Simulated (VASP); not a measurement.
# Mg (P6_3/mmc) in VASP: notebook

Runs on Mg. Level: PBEsol. Tasks: single point, relaxation of shape and atoms at fixed volume.

Program: VASP 6.6.1. These are calculated values, not measurements. Logs are shortened: lines on timing, memory, paths and dates and some standing lists are left out, and cuts for length are marked.

## (1) The cell of the first run

Symmetry: P6_3/mmc, No. 194, hexagonal system. Conventional cell: a = 2.686 Å, b = 2.686 Å, c = 4.324 Å, α = 90.00°, β = 90.00°, γ = 120.00°. Mg (site symmetry -6m2) has 12 Mg at 2.66 to 2.69 Å within 3.5 Å.

## (2) Single point, PBEsol (13.51 Å³/atom)

INCAR

```
PREC = Accurate
ENCUT = 520
EDIFF = 1E-6
ISMEAR = -1
SIGMA = 0.1
LREAL = False
LASPH = True
NELM = 60
ALGO = Normal
ISIF = 2
LWAVE = False
LCHARG = False
GGA = PS
NBANDS = 9
```

KPOINTS

```
Automatic mesh
0
Gamma
  15 15 8
```

POSCAR

```
Mg
1.0
    2.6861345168      0.0000000000      0.0000000000
   -1.3430672584      2.3262607295      0.0000000000
    0.0000000000      0.0000000000      4.3239238150
Mg
2
Direct
    0.3333333333      0.6666666667      0.2500000000
    0.6666666667      0.3333333333      0.7500000000
```

Potentials or basis: VASP PAW PBE potentials, release 64 (Mg).

On the command line:

```sh
$ cat potpaw_PBE.64/Mg/POTCAR > POTCAR
$ mpirun -np 1 vasp_std > vasp.out
```

OUTCAR:

```text
PREC = Accurate
   ENCUT = 520
   EDIFF = 1E-6
   ISMEAR = -1
   LREAL = False
   LASPH = True
   NELM = 60
   ISIF = 2
   GGA = PS

 ion  position               nearest neighbor table
   1  0.333  0.667  0.250-   2 2.66   2 2.66   2 2.66   2 2.66   2 2.66   2 2.66
   2  0.667  0.333  0.750-   1 2.66   1 2.66   1 2.66   1 2.66   1 2.66   1 2.66

  LATTYP: Found a hexagonal cell.
 ALAT       =     2.6861345168
 C/A-ratio  =     1.6097197620

  Lattice vectors:

 A1 = (   2.6861345168,   0.0000000000,   0.0000000000)
 A2 = (  -1.3430672584,   2.3262607295,   0.0000000000)
 A3 = (   0.0000000000,   0.0000000000,   4.3239238150)

Analysis of symmetry for initial positions (statically):
=====================================================================
 Subroutine PRICEL returns:
 Original cell was already a primitive cell.

 Routine SETGRP: Setting up the symmetry group for a
 hexagonal supercell.

 Subroutine GETGRP returns: Found 24 space group operations
 (whereof 12 operations were pure point group operations)
 out of a pool of 24 trial point group operations.

The static configuration has the point symmetry D_3d.
 The point group associated with its full space group is D_6h.

Analysis of symmetry for dynamics (positions and initial velocities):
=====================================================================
 Subroutine PRICEL returns:
 Original cell was already a primitive cell.

 Routine SETGRP: Setting up the symmetry group for a
 hexagonal supercell.

 Subroutine GETGRP returns: Found 24 space group operations
 (whereof 12 operations were pure point group operations)
 out of a pool of 24 trial point group operations.

The dynamic configuration has the point symmetry D_3d.
 The point group associated with its full space group is D_6h.

 Subroutine INISYM returns: Found 24 space group operations
 (whereof 12 operations are pure point group operations),
 and found     1 'primitive' translations

----------------------------------------------------------------------------------------

                                     Primitive cell

  volume of cell :      27.0187

  direct lattice vectors                    reciprocal lattice vectors
     2.686134517  0.000000000  0.000000000     0.372282175  0.214937214  0.000000000
    -1.343067258  2.326260729  0.000000000     0.000000000  0.429874428  0.000000000
     0.000000000  0.000000000  4.323923815     0.000000000  0.000000000  0.231271420

  length of vectors
[... 81 lines left out ...]
   NELM   =     60;   NELMIN=  2; NELMDL= -5     # of ELM steps
   EDIFF  = 0.1E-05   stopping-criterion for ELM
   LREAL  =      F    real-space projection
   EDIFFG = 0.1E-04   stopping-criterion for IOM
   NSW    =      0    number of steps for IOM
   IBRION =     -1    ionic relax: 0-MD 1-quasi-New 2-CG
   NFREE  =      0    steps in history (QN), initial steepest desc. (CG)
   ISIF   =      2    stress and relaxation
   ISYM   =      2    0-nonsym 1-usesym 2-fastsym
   POTIM  = 0.5000    time-step for ionic-motion
   TEBEG  =    0.0;   TEEND  =   0.0 temperature during run
   PSTRESS=    0.0 pullay stress
   NELECT =       4.0000    total number of electrons
   NUPDOWN=      -1.0000    fix difference up-down
   EMIN   =  10.00;   EMAX   =-10.00  energy-range for DOS
   EFERMI =   0.00;   METHOD = LEGACY
   ISMEAR =    -1;   SIGMA  =   0.10  broadening in eV -4-tet -1-fermi 0-gaus
   EFERMI_NEDOS =   21; number of points for ismear=-14 and -15
   IALGO  =     38    algorithm
   IMIX   =      4    mixing-type and parameters
     AMIX     =   0.40;   BMIX     =  1.00
     AMIX_MAG =   1.60;   BMIX_MAG =  1.00
  volume/ion in A,a.u.               =      13.51        91.17
  Fermi-wavevector in a.u.,A,eV,Ry     =   0.866044  1.636586 10.204815  0.750033
  Thomas-Fermi vector in A             =   1.984376
   LORBIT       =      0    0 simple, 1 ext, 2 COOP (PROOUT), +10 PAW based schemes
   GGA     = PS    functional components
   LHFCALC =     F    Hartree Fock is set to
   AEXX    =    0.0000 exact exchange contribution
   IVDW    =     0    specifies the selected vdW correction
   LEPSILON=     F    determine dielectric tensor
   LRPA    =     F    only Hartree local field effects (RPA)
 non-spin polarized calculation
  energy-cutoff  :      520.00
  volume of cell :       27.02
 maximum number of plane-waves:       756
 NGX is ok and might be reduce to    20

 number of electron       4.0000000 magnetization

 Free energy of the ion-electron system (eV)
  ---------------------------------------------------
  ext. energy  EPLUGINS =         0.00000000
  ---------------------------------------------------
  free energy    TOTEN  =        -1.53038904 eV

  energy without entropy =       -1.51421259  energy(sigma->0) =       -1.52230081

 E-fermi :   6.0478     XC(G=0): -10.3857

 val. band max:        6.0445838704   @ k =   0.4667   0.0667   0.3750
 cond. band min:       6.0707708656   @ k =   0.4000   0.1333   0.3750
 fundamental gap:      0.0261869952
 Fermi energy:         6.0478305225

 k-point     1 :       0.0000    0.0000    0.0000
  band No.  band energies     occupation
      1      -3.4743      2.00000
      2       3.5671      2.00000
      3       4.8970      1.99998
      4      20.2274      0.00000
      5      20.2274      0.00000
      6      21.3683      0.00000
      7      21.5813      0.00000
      8      21.5813      0.00000
      9      25.0058      0.00000
[... 265 lines left out ...]
 k-point    24 :       0.4000    0.2000    0.0000
  band No.  band energies     occupation
      1       3.5977      2.00000
      2       4.1425      2.00000
      3       8.2799      0.00000
      4       9.9565      0.00000
      5      10.4167      0.00000
      6      11.7957      0.00000
      7      15.0468      0.00000
      8      15.5205      0.00000
      9      19.1725      0.00000

 [... further k-points ...]
[... 5 lines left out ...]
  --------------------------------------------------------------------------------------
  -------------------------------------------------------------------------------------
  Total        8.8218888      8.8218888      8.8475347     -0.0000000     -0.0000000      0.0000000
  in kB      523.1280164    523.1280164    524.6487936     -0.0000000     -0.0000000      0.0000000
  external PRESSURE =     523.6349421 kB  Pullay stress =       0.0000000 kB

 VOLUME and BASIS-vectors are now :
 -----------------------------------------------------------------------------
  energy-cutoff  :      520.00
  volume of cell :       27.02
      direct lattice vectors                 reciprocal lattice vectors
     2.686134517  0.000000000  0.000000000     0.372282175  0.214937214  0.000000000
    -1.343067258  2.326260729  0.000000000     0.000000000  0.429874428  0.000000000
     0.000000000  0.000000000  4.323923815     0.000000000  0.000000000  0.231271420

 POSITION                                       TOTAL-FORCE (eV/Angst)
 -----------------------------------------------------------------------------------
     -0.00000      1.55084      1.08098        -0.000000      0.000000      0.000000
      1.34307      0.77542      3.24294         0.000000     -0.000000      0.000000
 -----------------------------------------------------------------------------------
    total drift:                                0.000000     -0.000000      0.000000

  FREE ENERGIE OF THE ION-ELECTRON SYSTEM (eV)
  ---------------------------------------------------
  free  energy   TOTEN  =        -1.5303890371 eV

  energy  without entropy=       -1.5142125899  energy(sigma->0) =       -1.52230081
```

OSZICAR:

```text
N       E                     dE             d eps       ncg     rms          rms(c)
DAV:   1     0.213251980658E+01    0.21325E+01   -0.14867E+03  2438   0.336E+02
DAV:   2    -0.155597362388E+01   -0.36885E+01   -0.35861E+01  3468   0.346E+01
DAV:   3    -0.159838270206E+01   -0.42409E-01   -0.42196E-01  2950   0.316E+00
DAV:   4    -0.159852364008E+01   -0.14094E-03   -0.14093E-03  3165   0.179E-01
DAV:   5    -0.159852419941E+01   -0.55933E-06   -0.55818E-06  2869   0.105E-02    0.102E+00
DAV:   6    -0.155701945573E+01    0.41505E-01   -0.48114E-04  2904   0.176E-01    0.650E-01
DAV:   7    -0.153063334251E+01    0.26386E-01   -0.12883E-03  2721   0.293E-01    0.255E-02
DAV:   8    -0.153040233959E+01    0.23100E-03   -0.39925E-05  2800   0.434E-02    0.673E-03
DAV:   9    -0.153038870138E+01    0.13638E-04   -0.48956E-06  2736   0.143E-02    0.914E-04
DAV:  10    -0.153038903708E+01   -0.33570E-06   -0.12312E-07  1434   0.214E-03
   1 F= -.15303890E+01 E0= -.15223008E+01  d E =-.161764E-01
```

Run time: 12 s. Hardware: 1 thread of Intel Xeon 8481C, shared host; peak memory 0.16 GiB.

What came out:

```
Free energy            : -1.5304 eV
Pressure               : 52.4 GPa
Band gap on the k mesh : zero (bands 2 and 3 overlap by 2.18 eV)
```

Stress tensor (GPa, compression positive):
```
52.31  0.00  0.00
 0.00 52.31  0.00
 0.00  0.00 52.46
```

Caveat: the cell stands under pressure; the PAW data sets were made with another functional, which shifts forces and pressure a little.

## (3) Single point, PBEsol

This run uses another cell than the first one, of 17.11 Å³/atom.

INCAR

```
SYSTEM = Mg
PREC = Accurate
ENCUT = 520
EDIFF = 1E-6
ISMEAR = -1
SIGMA = 0.1
LREAL = .FALSE.
LASPH = .TRUE.
NELM = 60
ALGO = Normal
ISIF = 2
LWAVE = .FALSE.
LCHARG = .FALSE.
GGA = PS
NBANDS = 9
```

KPOINTS

```
Automatic mesh
0
G
  15 15 8
  0 0 0
```

POSCAR

```
Mg
1.0
    2.9073459128      0.0000000000      0.0000000000
   -1.4536729564      2.5178354180      0.0000000000
    0.0000000000      0.0000000000      4.6752245732
Mg
2
Direct
    0.3333333333      0.6666666667      0.2500000000
    0.6666666667      0.3333333333      0.7500000000
```

Potentials or basis: VASP PAW PBE potentials, release 64 (Mg).

On the command line:

```sh
$ cat potpaw_PBE.64/Mg/POTCAR > POTCAR
$ mpirun -np 1 vasp_std > vasp.out
```

Wall time 13 s (1 thread of Intel Xeon 8481C, shared host); peak memory 0.18 GiB.

It converged, with:

```
Free energy            : -2.9851 eV
Pressure               : 17.8 GPa
Band gap on the k mesh : zero (bands 2 and 3 overlap by 2.09 eV)
```

Levels at points of the mesh, in eV from the Fermi level:
```tsv
k point	band 1	band 2	band 3	band 4	band 5
(0.00, 0.00, 0.00)	-8.29	-2.10	-1.13	12.60	12.60
(0.00, 0.00, 0.50)	-6.58	-6.58	6.14	6.14	13.39
```

Caveat: the cell stands under pressure; the PAW data sets were made with another functional, which shifts forces and pressure a little.

## (4) Single point, PBEsol

This run uses another cell than the first one, of 22.52 Å³/atom.

INCAR

```
PREC = Accurate ; ENCUT = 520
EDIFF = 1E-6 ; ISMEAR = -1
SIGMA = 0.1 ; LREAL = F
LASPH = T ; NELM = 100
ALGO = Normal ; ISIF = 2
LWAVE = F ; LCHARG = T
GGA = PS ; LELF = T
LVHAR = T ; NBANDS = 9
```

KPOINTS

```
regular mesh
0
Gamma
  15 15 8
```

POSCAR

```
Mg
1.0
    3.1887707641      0.0000000000      0.0000000000
   -1.5943853821      2.7615564886      0.0000000000
    0.0000000000      0.0000000000      5.1137053310
Mg
2
Direct
    0.3333333333      0.6666666667      0.2500000000
    0.6666666667      0.3333333333      0.7500000000
```

On the command line:

```sh
$ cat potpaw_PBE.64/Mg/POTCAR > POTCAR
$ mpirun -np 1 vasp_std > vasp.out
```

Run time: 15 s. Hardware: 1 thread of Intel Xeon 8481C, shared host; peak memory 0.19 GiB.

The run converged. Its results:

```
Free energy            : -3.4617 eV
Pressure               : 0.0 GPa
Band gap on the k mesh : zero (bands 2 and 3 overlap by 2.02 eV)
```

Levels at points of the mesh, in eV from the Fermi level:
```tsv
k point	band 1	band 2	band 3	band 4	band 5
(0.00, 0.00, 0.00)	-7.01	-1.65	-1.12	10.91	10.91
(0.00, 0.00, 0.50)	-5.58	-5.58	5.28	5.28	11.67
```

Caveat: the PAW data sets were made with another functional, which shifts forces and pressure a little.

## (5) Relaxation of shape and atoms at fixed volume, PBEsol

This run uses another cell than the first one, of 17.11 Å³/atom.

INCAR

```
ALGO = Normal
EDIFF = 1E-7
EDIFFG = -0.005
ENCUT = 600
GGA = PS
IBRION = 2
ISIF = 4
ISMEAR = -1
LASPH = True
LCHARG = False
LREAL = False
LWAVE = False
NELM = 100
NSW = 50
PREC = Accurate
SIGMA = 0.1
```

KPOINTS

```
k-points
0
Gamma
  15 15 8
```

POSCAR

```
Mg
1.0
    2.9100101046      0.0000000000      0.0000000000
   -1.4550050523      2.5201426759      0.0000000000
    0.0000000000      0.0000000000      4.6666679063
Mg
2
Direct
    0.3333333333      0.6666666667      0.2500000000
    0.6666666667      0.3333333333      0.7500000000
```

On the command line:

```sh
$ cat potpaw_PBE.64/Mg/POTCAR > POTCAR
$ mpirun -np 1 vasp_std > vasp.out
```

Run time: 21 s. Hardware: 1 thread of Intel Xeon 8481C, shared host; peak memory 0.18 GiB.

It converged, with:

```yaml
Free_energy: -2.9855 eV
Energy_gained_by_relaxing: 0.0 meV/atom
Ionic_steps: 3
Pressure_after_relaxing: 17.8 GPa
Band_gap_on_the_k_mesh: zero (bands 2 and 3 overlap by 2.08 eV)
```

Final structure:
```cif
data_structure
_symmetry_space_group_name_H-M 'P 1'
_symmetry_Int_Tables_number 1
_cell_length_a 2.9077
_cell_length_b 2.9077
_cell_length_c 4.6739
_cell_angle_alpha 90.000
_cell_angle_beta 90.000
_cell_angle_gamma 120.000
_cell_volume 34.22
loop_
_atom_site_label
_atom_site_type_symbol
_atom_site_fract_x
_atom_site_fract_y
_atom_site_fract_z
_atom_site_occupancy
Mg1 Mg 0.33333 0.66667 0.25000 1
Mg2 Mg 0.66667 0.33333 0.75000 1
```

Levels at points of the mesh, in eV from the Fermi level:
```tsv
k point	band 1	band 2	band 3	band 4	band 5
(0.00, 0.00, 0.00)	-8.29	-2.10	-1.13	12.60	12.60
(0.00, 0.00, 0.50)	-6.58	-6.58	6.14	6.14	13.39
```

Caveat: the PAW data sets were made with another functional, which shifts forces and pressure a little.

## (6) Single point, PBEsol, collinear spin

INCAR

```
ALGO = Normal ; EDIFF = 1E-6
ENCUT = 520 ; GGA = PS
ISIF = 2 ; ISMEAR = -1
ISPIN = 2 ; LASPH = T
LCHARG = F ; LORBIT = 11
LREAL = F ; LWAVE = F
MAGMOM = 1 2 ; NBANDS = 13
NELM = 150 ; PREC = Accurate
SIGMA = 0.1
```

KPOINTS is that of step 5.

POSCAR

```
Mg
1.0
    2.6861345168      0.0000000000      0.0000000000
   -1.3430672584      2.3262607295      0.0000000000
    0.0000000000      0.0000000000      4.3239238150
Mg
2
Direct
    0.3333333333      0.6666666667      0.2500000000
    0.6666666667      0.3333333333      0.7500000000
```

Potentials or basis: VASP PAW PBE potentials, release 64 (Mg).

On the command line:

```sh
$ cat potpaw_PBE.64/Mg/POTCAR > POTCAR
$ mpirun -np 1 vasp_std > vasp.out
```

Wall time 50 s (1 thread of Intel Xeon 8481C, shared host); peak memory 0.2 GiB.

Results (log left out):

```yaml
Free_energy: -1.5304 eV
Pressure: 52.4 GPa
Band_gap_on_the_k_mesh: zero (filled and empty bands overlap)
Net_moment: 0.00 μB per cell
Valence_electrons_inside_the_program's_atomic_spheres: Mg 0.56
```

Stress tensor (GPa, compression positive):
```
52.30  0.00  0.00
 0.00 52.30  0.00
 0.00  0.00 52.46
```

Levels at points of the mesh, in eV from the Fermi level:
Spin up:
```
           k point  band 1  band 2  band 3  band 4  band 5  band 6
(0.00, 0.00, 0.00)   -9.52   -2.48   -1.15   14.18   14.18   15.32
(0.00, 0.00, 0.50)   -7.52   -7.52    6.95    6.95   14.99   14.99
```
Spin down:
| k point | band 1 | band 2 | band 3 | band 4 | band 5 | band 6 |
| --- | --- | --- | --- | --- | --- | --- |
| (0.00, 0.00, 0.00) | -9.52 | -2.48 | -1.15 | 14.18 | 14.18 | 15.32 |
| (0.00, 0.00, 0.50) | -7.53 | -7.53 | 6.95 | 6.95 | 14.99 | 14.99 |

Caveat: the cell stands under pressure; the PAW data sets were made with another functional, which shifts forces and pressure a little.

## (7) The runs side by side

```tsv
task	spin	cell	cutoff (eV)	gap on the mesh (eV)	pressure (GPa)
single point	off	a = 2.686, b = 2.686, c = 4.324 Å, angles 90.0, 90.0, 120.0°, 2 atoms	520	none	52.4
single point	off	a = 2.907, b = 2.907, c = 4.675 Å, angles 90.0, 90.0, 120.0°, 2 atoms	520	none	17.8
single point	off	a = 3.189, b = 3.189, c = 5.114 Å, angles 90.0, 90.0, 120.0°, 2 atoms	520	none	0.0
relaxation of shape and atoms at fixed volume	off	relaxed from a = 2.910, b = 2.910, c = 4.667 Å, angles 90.0, 90.0, 120.0°, 2 atoms	600	none	17.8
single point	collinear	a = 2.686, b = 2.686, c = 4.324 Å, angles 90.0, 90.0, 120.0°, 2 atoms	520	none	52.4
```

Alike in all rows: level PBEsol; potentials or basis VASP PAW PBE potentials, release 64 (Mg); k mesh 15 × 15 × 8; smearing fermi-dirac 0.1 eV.

Caveats: the PAW data sets were made with another functional, which shifts forces and pressure a little; the cell stands under pressure (at least some runs).

Total energies depend on the potentials used, so only differences within one code and one set of settings carry meaning.

The gap in the log of VASP goes by the Fermi energy; the results here count the filled bands.